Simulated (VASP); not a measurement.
**As: single point with PBE**

As:

```xyz
3
Lattice="4.8510 0.0000 0.0000 -2.4255 4.2011 0.0000 0.0000 0.0000 2.8277" Properties=species:S:1:pos:R:3 pbc="T T T"
As    2.4255    4.2011    0.0000
As    0.0000    2.8007    1.4139
As    2.4255    1.4004    1.4139
```

This isn't the form of As at room conditions, which is rhombohedral.

* Program: VASP 6.6.1
* Task: single point
* Functional: PBE
* Potentials or basis: VASP PAW PBE potentials, release 64 (As)
* Cutoff: 520 eV
* k mesh: 10 × 10 × 15
* Occupations: fermi-dirac, width 0.1 eV
* Spin: no spin polarisation

```json
{
  "Pressure": "0.2 GPa",
  "Band gap on the k mesh": "zero (an odd number of electrons rules out a gap without spin polarisation)"
}
```

Stress tensor (GPa, compression positive):
```
 0.47  0.00  0.00
 0.00  0.47  0.00
 0.00  0.00 -0.24
```

Levels at points of the mesh, in eV from the Fermi level:
| k point | band 4 | band 5 | band 6 | band 7 | band 8 | band 9 | band 10 | band 11 | band 12 | band 13 |
| --- | --- | --- | --- | --- | --- | --- | --- | --- | --- | --- |
| (0.00, 0.00, 0.00) | -4.59 | -4.59 | -4.31 | -4.31 | 2.49 | 5.57 | 5.57 | 6.48 | 6.50 | 7.19 |
| (0.50, 0.00, 0.00) | -6.52 | -1.35 | -1.11 | 1.03 | 1.47 | 2.30 | 4.19 | 4.21 | 5.88 | 7.50 |

Run time: 19 s on 1 thread of Intel(R) Xeon(R) 6975P-C (Granite Rapids) (shared host), peak memory 0.22 GiB.

Caveat: an odd number of electrons without spin polarisation forces a metal; a magnetic or distorted state may lie lower.
